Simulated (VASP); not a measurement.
Here is a VASP 6.6.1 calculation.

The input INCAR:

```
SYSTEM = B
  ALGO = Normal
  EDIFF = 1E-6
  ENCUT = 500
  GGA = PE
  GGA_COMPAT = .False.
  ISIF = 2
  ISMEAR = 0
  LASPH = .True.
  LCHARG = .False.
  LREAL = .False.
  LWAVE = .False.
  NBANDS = 14
  NELM = 120
  PREC = Accurate
  SIGMA = 0.1
```

The input KPOINTS:

```
k-points
0
Gamma
  6 6 6
  0 0 0
```

Contents of POSCAR:

```
B
1.0
    2.9066212700      0.0000000000      0.0000000000
    0.0000000000      3.3093338300      0.0000000000
   -0.1415242400      0.0000000000      3.0081169800
B
4
Direct
    0.8682350000      0.9000700000      0.7480250000
    0.5000000000      0.1568800200      0.0000000000
    0.1317650000      0.9000700000      0.2519750000
    0.0000000000      0.4604700200      0.0000000000
```

Potentials or basis: VASP PAW PBE potentials, release 64 (B).

The run is started by

```sh
$ cat potpaw_PBE.64/B/POTCAR > POTCAR
$ mpirun -np 1 vasp_std > vasp.out
```

(1) What does it give for the largest force?

(2) What does it give for the band gap on the k mesh?

(3) Predict the pressure.

Results:

(1) 3.249 eV/Å.

(2) zero (bands 6 and 7 overlap by 4.94 eV).

(3) 23.3 GPa.

Caveat: the k points lie up to 0.36 Å⁻¹ apart, too coarse for converged energies and pressures of a metal; forces of over 1 eV/Å act on the atoms, so gaps and moduli don't describe the material at rest.

Run time: the PBE single point behind this (4 atoms in its input) needed 15 s (wall time) on one MPI rank of Intel Xeon 8481C. The host was shared with other jobs.
